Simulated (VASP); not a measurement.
# Mg5SiN2 (P6/mmm) in VASP: a series of runs, part 2 of 2

VASP 6.6.1. The steps go on from the part before.

**3. Relaxation of cell and atoms, PBE**

This run uses another cell than the first one, of 14.78 Å³/atom.

File INCAR:

```
PREC     = Accurate       # precision mode
ENCUT    = 600            # plane-wave cutoff, eV
EDIFF    = 1E-7           # SCF threshold, eV
ISMEAR   = 0              # smearing method
SIGMA    = 0.15           # smearing width, eV
LREAL    = F              # projectors in reciprocal space
LASPH    = T              # aspherical terms in the spheres
NELM     = 120            # most SCF steps
ALGO     = Normal         # electronic algorithm
ISIF     = 3              # what is computed and relaxed
LWAVE    = F              # write WAVECAR
LCHARG   = F              # write CHGCAR
GGA      = PE             # functional
IBRION   = 2              # ionic algorithm
NSW      = 36             # ionic steps
EDIFFG   = -0.08          # ionic threshold
GGA_COMPAT= F            
NELMIN   = 4
```

File KPOINTS:

```
regular mesh
0
Gamma
  3 3 2
```

File POSCAR:

```
Mg5SiN2
1.0
    5.0647606800      0.0000000000      0.0000000000
   -2.5323803400      4.3862114100      0.0000000000
    0.0000000000      0.0000000000      5.3208899800
Mg Si N
5 1 2
Direct
    0.3333333300      0.6666666700      0.0000000000
    0.6666666700      0.3333333300      0.0000000000
    0.5000000000      0.0000000000      0.5000000000
    0.0000000000      0.5000000000      0.5000000000
    0.5000000000      0.5000000000      0.5000000000
    0.0000000000      0.0000000000      0.0000000000
    0.0000000000      0.0000000000      0.6230488300
    0.0000000000      0.0000000000      0.3769511700
```

Potentials or basis: VASP PAW PBE potentials, release 64 (Mg, Si, N).

Started as:

```
cat potpaw_PBE.64/Mg/POTCAR potpaw_PBE.64/Si/POTCAR potpaw_PBE.64/N/POTCAR > POTCAR
mpirun -np 1 vasp_std > vasp.out
```

OUTCAR:

```text
PREC = Accurate
   ENCUT = 600
   EDIFF = 1E-7
   ISMEAR = 0
   LREAL = F
   LASPH = T
   NELM = 120
   ISIF = 3
   GGA = PE
   IBRION = 2
   NSW = 36
   EDIFFG = -0.08
   NELMIN = 4

 ion  position               nearest neighbor table
   1  0.333  0.667  0.000-   2 2.92   6 2.92   2 2.92   6 2.92   6 2.92   2 2.92   3 3.04   3 3.04
                             4 3.04   4 3.04   5 3.04   5 3.04
   2  0.667  0.333  0.000-   1 2.92   6 2.92   1 2.92   6 2.92   6 2.92   1 2.92   3 3.04   3 3.04
                             4 3.04   4 3.04   5 3.04   5 3.04
   3  0.500  0.000  0.500-   4 2.53   5 2.53   5 2.53   4 2.53   7 2.62   7 2.62   8 2.62   8 2.62
                             1 3.04   2 3.04   1 3.04   2 3.04
   4  0.000  0.500  0.500-   3 2.53   3 2.53   5 2.53   5 2.53   7 2.62   8 2.62   7 2.62   8 2.62
                             1 3.04   2 3.04   1 3.04   2 3.04
   5  0.500  0.500  0.500-   3 2.53   3 2.53   4 2.53   4 2.53   7 2.62   8 2.62   7 2.62   8 2.62
                             1 3.04   2 3.04   1 3.04   2 3.04
   6  0.000  0.000  0.000-   7 2.01   8 2.01   1 2.92   2 2.92   1 2.92   2 2.92   2 2.92   1 2.92

   7  0.000  0.000  0.623-   8 1.31   6 2.01   4 2.62   5 2.62   4 2.62   5 2.62   3 2.62   3 2.62

   8  0.000  0.000  0.377-   7 1.31   6 2.01   4 2.62   5 2.62   4 2.62   5 2.62   3 2.62   3 2.62

  LATTYP: Found a hexagonal cell.
 ALAT       =     5.0647606800
 C/A-ratio  =     1.0505708594

  Lattice vectors:

 A1 = (   5.0647606800,   0.0000000000,   0.0000000000)
 A2 = (  -2.5323803400,   4.3862114100,   0.0000000000)
 A3 = (   0.0000000000,   0.0000000000,   5.3208899800)

Analysis of symmetry for initial positions (statically):
=====================================================================
 Subroutine PRICEL returns:
 Original cell was already a primitive cell.

 Routine SETGRP: Setting up the symmetry group for a
 hexagonal supercell.

 Subroutine GETGRP returns: Found 24 space group operations
 (whereof 24 operations were pure point group operations)
 out of a pool of 24 trial point group operations.

The static configuration has the point symmetry D_6h.

Analysis of symmetry for dynamics (positions and initial velocities):
=====================================================================
 Subroutine PRICEL returns:
 Original cell was already a primitive cell.

 Routine SETGRP: Setting up the symmetry group for a
 hexagonal supercell.

 Subroutine GETGRP returns: Found 24 space group operations
 (whereof 24 operations were pure point group operations)
 out of a pool of 24 trial point group operations.

The dynamic configuration has the point symmetry D_6h.

 Subroutine INISYM returns: Found 24 space group operations
 (whereof 24 operations are pure point group operations),
 and found     1 'primitive' translations

----------------------------------------------------------------------------------------

                                     Primitive cell

  volume of cell :     118.2042

  direct lattice vectors                    reciprocal lattice vectors
     5.064760680  0.000000000  0.000000000     0.197442695  0.113993593  0.000000000
    -2.532380340  4.386211410  0.000000000     0.000000000  0.227987187  0.000000000
     0.000000000  0.000000000  5.320889980     0.000000000  0.000000000  0.187938485

  length of vectors
     5.064760680  5.064760677  5.320889980     0.227987187  0.227987187  0.187938485

  position of ions in fractional coordinates (direct lattice)
     0.333333330  0.666666670  0.000000000
     0.666666670  0.333333330  0.000000000
     0.500000000  0.000000000  0.500000000
     0.000000000  0.500000000  0.500000000
     0.500000000  0.500000000  0.500000000
     0.000000000  0.000000000  0.000000000
     0.000000000  0.000000000  0.623048830
     0.000000000  0.000000000  0.376951170

  ion indices of the primitive-cell ions
   primitive index   ion index
                 1           1
                 2           2
                 3           3
                 4           4
                 5           5
                 6           6
                 7           7
                 8           8

----------------------------------------------------------------------------------------

 KPOINTS: regular mesh

Automatic generation of k-mesh.
 Grid dimensions read from file:
 generate k-points for:    3    3    2

 Generating k-lattice:

  Cartesian coordinates                     Fractional coordinates (reciprocal lattice)
     0.065814232  0.037997864  0.000000000     0.333333333  0.000000000  0.000000000
     0.000000000  0.075995729  0.000000000     0.000000000  0.333333333  0.000000000
     0.000000000  0.000000000  0.093969242     0.000000000  0.000000000  0.500000000

  Length of vectors
     0.075995729  0.075995729  0.093969242

  Shift w.r.t. Gamma in fractional coordinates (k-lattice)
     0.000000000  0.000000000  0.000000000

 Subroutine IBZKPT returns following result:
 ===========================================

 Found      6 irreducible k-points:

 Following reciprocal coordinates:
            Coordinates               Weight
  0.000000  0.000000  0.000000      1.000000
  0.333333  0.000000  0.000000      6.000000
  0.333333  0.333333  0.000000      2.000000
  0.000000  0.000000  0.500000      1.000000
  0.333333  0.000000  0.500000      6.000000
  0.333333  0.333333  0.500000      2.000000
   k-points           NKPTS =      6   k-points in BZ     NKDIM =      6   number of bands    NBANDS=     17
   number of dos      NEDOS =    301   number of ions     NIONS =      8
   total plane-waves  NPLWV =  76800
   dimension x,y,z NGX =    40 NGY =   40 NGZ =   48
   dimension x,y,z NGXF=    80 NGYF=   80 NGZF=   96
   ions per type =               5   1   2
   NGX,Y,Z   is equivalent  to a cutoff of  13.13, 13.13, 15.00 a.u.
   NGXF,Y,Z  is equivalent  to a cutoff of  26.26, 26.26, 29.99 a.u.
 SYSTEM =  unknown system
   PREC   = accura    normal or accurate (medium, high low for compatibility)
   ISTART =      0    job   : 0-new  1-cont  2-samecut
   ICHARG =      2    charge: 1-file 2-atom 10-const
   ISPIN  =      1    spin polarized calculation?
   LNONCOLLINEAR =      F non collinear calculations
   LSORBIT =      F    spin-orbit coupling
   LASPH  =      T    aspherical Exc in radial PAW
   ENCUT  =  600.0 eV  44.10 Ry    6.64 a.u.  10.12 10.12 10.63*2*pi/ulx,y,z
   NELM   =    120;   NELMIN=  4; NELMDL= -5     # of ELM steps
   EDIFF  = 0.1E-06   stopping-criterion for ELM
   LREAL  =      F    real-space projection
   EDIFFG = -.8E-01   stopping-criterion for IOM
   NSW    =     36    number of steps for IOM
   IBRION =      2    ionic relax: 0-MD 1-quasi-New 2-CG
   NFREE  =      1    steps in history (QN), initial steepest desc. (CG)
   ISIF   =      3    stress and relaxation
   ISYM   =      2    0-nonsym 1-usesym 2-fastsym
   POTIM  = 0.5000    time-step for ionic-motion
   TEBEG  =    0.0;   TEEND  =   0.0 temperature during run
   PSTRESS=    0.0 pullay stress
   NELECT =      24.0000    total number of electrons
   NUPDOWN=      -1.0000    fix difference up-down
   EMIN   =  10.00;   EMAX   =-10.00  energy-range for DOS
   EFERMI =   0.00;   METHOD = LEGACY
   ISMEAR =     0;   SIGMA  =   0.15  broadening in eV -4-tet -1-fermi 0-gaus
   EFERMI_NEDOS =   21; number of points for ismear=-14 and -15
   IALGO  =     38    algorithm
   IMIX   =      4    mixing-type and parameters
     AMIX     =   0.40;   BMIX     =  1.00
     AMIX_MAG =   1.60;   BMIX_MAG =  1.00
  volume/ion in A,a.u.               =      14.78        99.71
  Fermi-wavevector in a.u.,A,eV,Ry     =   0.962205  1.818304 12.596800  0.925839
  Thomas-Fermi vector in A             =   2.091644
   LORBIT       =      0    0 simple, 1 ext, 2 COOP (PROOUT), +10 PAW based schemes
   GGA     = PE    functional components
   LHFCALC =     F    Hartree Fock is set to
   AEXX    =    0.0000 exact exchange contribution
   IVDW    =     0    specifies the selected vdW correction
   LEPSILON=     F    determine dielectric tensor
   LRPA    =     F    only Hartree local field effects (RPA)
 conjugate gradient relaxation of ions
 non-spin polarized calculation
 Gauss-broadening in eV      SIGMA  =   0.15
  energy-cutoff  :      600.00
  volume of cell :      118.20
 maximum number of plane-waves:      3987
   NGX = 21   NGY = 21   NGZ = 21

--------------------------------------- Ionic step        1  -------------------------------------------

 number of electron      23.9999999 magnetization

 Free energy of the ion-electron system (eV)
  ---------------------------------------------------
  ext. energy  EPLUGINS =         0.00000000
  ---------------------------------------------------
  free energy    TOTEN  =       -25.32071571 eV

  energy without entropy =      -25.24746066  energy(sigma->0) =      -25.28408818

 E-fermi :   5.3569     XC(G=0):  -9.8375

 val. band max:        5.2943278485   @ k =   0.3333   0.3333   0.5000
 cond. band min:       5.3955141554   @ k =   0.3333   0.0000   0.0000
 fundamental gap:      0.1011863069
 Fermi energy:         5.3569012040

 k-point     1 :       0.0000    0.0000    0.0000
  band No.  band energies     occupation
      1     -16.0835      2.00000
      2      -7.0469      2.00000
      3      -5.1680      2.00000
      4      -2.1596      2.00000
      5      -2.1596      2.00000
      6      -0.5193      2.00000
[... 444 lines left out ...]
--------------------------------------- Ionic step        9  -------------------------------------------

 number of electron      23.9999998 magnetization

 Free energy of the ion-electron system (eV)
  ---------------------------------------------------
  ext. energy  EPLUGINS =         0.00000000
  ---------------------------------------------------
  free energy    TOTEN  =       -26.20907502 eV

  energy without entropy =      -26.15529789  energy(sigma->0) =      -26.18218645

 E-fermi :   4.0239     XC(G=0):  -9.1317

 val. band max:        4.0211108279   @ k =   0.3333   0.3333   0.5000
 cond. band min:       4.1045501521   @ k =   0.3333   0.0000   0.5000
 fundamental gap:      0.0834393242
 Fermi energy:         4.0239442521

 k-point     1 :       0.0000    0.0000    0.0000
  band No.  band energies     occupation
      1     -17.6378      2.00000
      2      -7.6525      2.00000
      3      -5.8128      2.00000
      4      -3.1572      2.00000
      5      -3.1572      2.00000
      6      -1.6695      2.00000
[... 144 lines left out ...]
  FREE ENERGIE OF THE ION-ELECTRON SYSTEM (eV)
  ---------------------------------------------------
  free  energy   TOTEN  =       -26.2090750196 eV

  energy  without entropy=      -26.1552978893  energy(sigma->0) =      -26.18218645

 reached required accuracy - stopping structural energy minimisation
```

It took 3.2 min on 1 thread of Intel Xeon (Emerald Rapids), shared host; peak memory 0.28 GiB.

What came out:

```yaml
Free_energy: -26.2091 eV
Relaxed_volume: 17.91 Å³/atom
Relaxed_cell: a = 5.508 Å, b = 5.508 Å, c = 5.452 Å, α = 90.00°, β = 90.00°, γ = 120.00°
Space_group_after_relaxing_to_0.1_Å: P6/mmm (No. 191)
Energy_gained_by_relaxing: 111.0 meV/atom
Ionic_steps: 9
Pressure_after_relaxing: -0.1 GPa
Largest_force_after_relaxing: 0.017 eV/Å
Band_gap_on_the_k_mesh: zero (bands 12 and 13 overlap by 0.92 eV)
```

Forces on the atoms (eV/Å):
```
Mg   0.000  0.000  0.000
Mg   0.000  0.000  0.000
Mg   0.000  0.000  0.000
Mg   0.000  0.000  0.000
Mg   0.000  0.000  0.000
Si   0.000  0.000  0.000
N    0.000  0.000  0.017
N    0.000  0.000 -0.017
```

Stress tensor (GPa, compression positive):
```
 0.02  0.00  0.00
 0.00  0.02  0.00
 0.00  0.00 -0.40
```

The path:
| step | energy change (eV) | largest force (eV/Å) | pressure (GPa) | volume (Å³) |
| --- | --- | --- | --- | --- |
| 1 | 0.0000 | 0.2133 | 11.57 | 118.20 |
| 2 | -0.7863 | 1.6546 | 0.58 | 137.36 |
| 3 | -0.8071 | 2.0316 | -1.44 | 142.94 |
| 4 | 0.1262 | 15.0142 | 5.77 | 148.21 |
| 5 | -0.8559 | 1.3343 | -1.12 | 143.61 |
| 6 | -0.8759 | 0.7485 | -0.85 | 144.01 |
| 7 | -0.8842 | 0.1315 | -0.46 | 144.51 |
| 8 | -0.8843 | 0.0242 | -0.50 | 144.46 |
| 9 | -0.8884 | 0.0170 | -0.12 | 143.25 |

Final structure:
```xyz
8
Lattice="5.5080 0.0000 0.0000 -2.7540 4.7701 0.0000 0.0000 0.0000 5.4524" Properties=species:S:1:pos:R:3 pbc="T T T"
Mg    0.0000    3.1801    0.0000
Mg    2.7540    1.5900    0.0000
Mg    0.0000    4.7701    2.7262
Mg    4.1310    2.3850    2.7262
Mg    1.3770    2.3850    2.7262
Si    2.7540    4.7701    0.0000
N     0.0000    0.0000    3.3582
N     2.7540    4.7701    2.0942
```

Caveat: the k points lie up to 0.58 Å⁻¹ apart in the final cell, too coarse for converged energies and pressures of a metal; the volume moved by over 15 % at a fixed basis, so the end points are rough.

**4. Single point, PBE**

This run uses another cell than the first one, of 17.72 Å³/atom.

File INCAR:

```
SYSTEM = Mg5SiN2
PREC     = Accurate       ! precision mode
ENCUT    = 840            ! plane-wave cutoff, eV
EDIFF    = 1E-6           ! SCF threshold, eV
ISMEAR   = 0              ! smearing method
SIGMA    = 0.15           ! smearing width, eV
LREAL    = .FALSE.        ! projectors in reciprocal space
LASPH    = .TRUE.         ! aspherical terms in the spheres
NELM     = 120            ! most SCF steps
ALGO     = Normal         ! electronic algorithm
ISIF     = 2              ! what is computed and relaxed
LWAVE    = .FALSE.        ! write WAVECAR
LCHARG   = .TRUE.         ! write CHGCAR
GGA      = PE             ! functional
LELF     = .TRUE.         ! ELF
LVHAR    = .TRUE.       
NBANDS   = 42             ! bands
GGA_COMPAT= .FALSE.
```

File KPOINTS:

```
Automatic mesh
0
G
  3 3 2
  0 0 0
```

File POSCAR:

```
Mg5SiN2
1.0
    5.4876403605      0.0000000000      0.0000000000
   -2.7438201803      4.7524359590      0.0000000000
    0.0000000000      0.0000000000      5.4341978715
Mg Si N
5 1 2
Direct
    0.3333333333      0.6666666667      0.0000000000
    0.6666666667      0.3333333333      0.0000000000
    0.5000000000      0.0000000000      0.5000000000
    0.0000000000      0.5000000000      0.5000000000
    0.5000000000      0.5000000000      0.5000000000
    0.0000000000      0.0000000000      0.0000000000
    0.0000000000      0.0000000000      0.6160961338
    0.0000000000      0.0000000000      0.3839038662
```

Potentials or basis: VASP PAW PBE potentials, release 64 (Mg_sv, Si, N).

Started as:

```
cat potpaw_PBE.64/Mg_sv/POTCAR potpaw_PBE.64/Si/POTCAR potpaw_PBE.64/N/POTCAR > POTCAR
mpirun -np 1 vasp_std > vasp.out
```

Wall time 65 s (1 thread of Intel Xeon Platinum 8488C (Sapphire Rapids), shared host); peak memory 0.42 GiB.

The run converged. Its results:

| Item | Value |
| --- | --- |
| Free energy | -26.2616 eV |
| Pressure | 0.3 GPa |
| Largest force | 0.210 eV/Å |
| Band gap on the k mesh | zero (bands 32 and 33 overlap by 0.92 eV) |

Forces in eV/Å, atoms in the order of the input:
```
Mg   0.000  0.000  0.000
Mg   0.000  0.000  0.000
Mg   0.000  0.000  0.000
Mg   0.000  0.000  0.000
Mg   0.000  0.000  0.000
Si   0.000  0.000  0.000
N    0.000  0.000  0.210
N    0.000  0.000 -0.210
```

Stress tensor (GPa, compression positive):
```
0.36 0.00 0.00
0.00 0.36 0.00
0.00 0.00 0.22
```

Levels at points of the mesh, in eV from the Fermi level:
| k point | band 29 | band 30 | band 31 | band 32 | band 33 | band 34 | band 35 | band 36 |
| --- | --- | --- | --- | --- | --- | --- | --- | --- |
| (0.00, 0.00, 0.00) | -1.50 | -0.85 | -0.85 | -0.81 | -0.81 | -0.57 | -0.57 | 1.13 |
| (0.00, 0.00, 0.50) | -2.42 | -2.21 | -1.37 | 0.12 | 0.12 | 0.67 | 0.67 | 0.84 |

Caveat: the k points lie up to 0.58 Å⁻¹ apart, too coarse for converged energies and pressures of a metal.

**5. Overview**

| task | potentials or basis | cell | k mesh | cutoff (eV) | gap on the mesh (eV) | pressure (GPa) | relaxed volume (Å³/atom) | largest force (eV/Å) |
| --- | --- | --- | --- | --- | --- | --- | --- | --- |
| relaxation of cell and atoms | VASP PAW PBE potentials, release 64 (Mg, Si, N) | relaxed from a = 3.904, b = 3.904, c = 9.847 Å, angles 90.0, 90.0, 120.0°, 8 atoms, atomic positions A | 4 × 4 × 2 | 600 | none | -0.3 | 16.52 | 0.04 |
| relaxation of cell and atoms | VASP PAW PBE potentials, release 64 (Mg, Si, N) | relaxed from a = 5.065, b = 5.065, c = 5.321 Å, angles 90.0, 90.0, 120.0°, 8 atoms, atomic positions B | 3 × 3 × 2 | 600 | none | -0.1 | 17.91 | 0.02 |
| single point | VASP PAW PBE potentials, release 64 (Mg_sv, Si, N) | a = 5.488, b = 5.488, c = 5.434 Å, angles 90.0, 90.0, 120.0°, 8 atoms, atomic positions C | 3 × 3 × 2 | 840 | none | 0.3 | - | 0.21 |

Alike in all rows: level PBE; no spin polarisation; smearing gaussian 0.15 eV.

Caveats: all runs use coarse meshes; a cell axis changed by over 15 % at a fixed basis, so the end point is rough (at least some runs); the relaxation stopped at a loose force limit of 0.08 eV/Å, so its end isn't a converged minimum (at least some runs); the volume moved by over 15 % at a fixed basis, so the end points are rough (at least some runs).

Total energies depend on the potentials used, so only differences within one code and one set of settings carry meaning.

The gap in the log of VASP goes by the Fermi energy; the results here count the filled bands.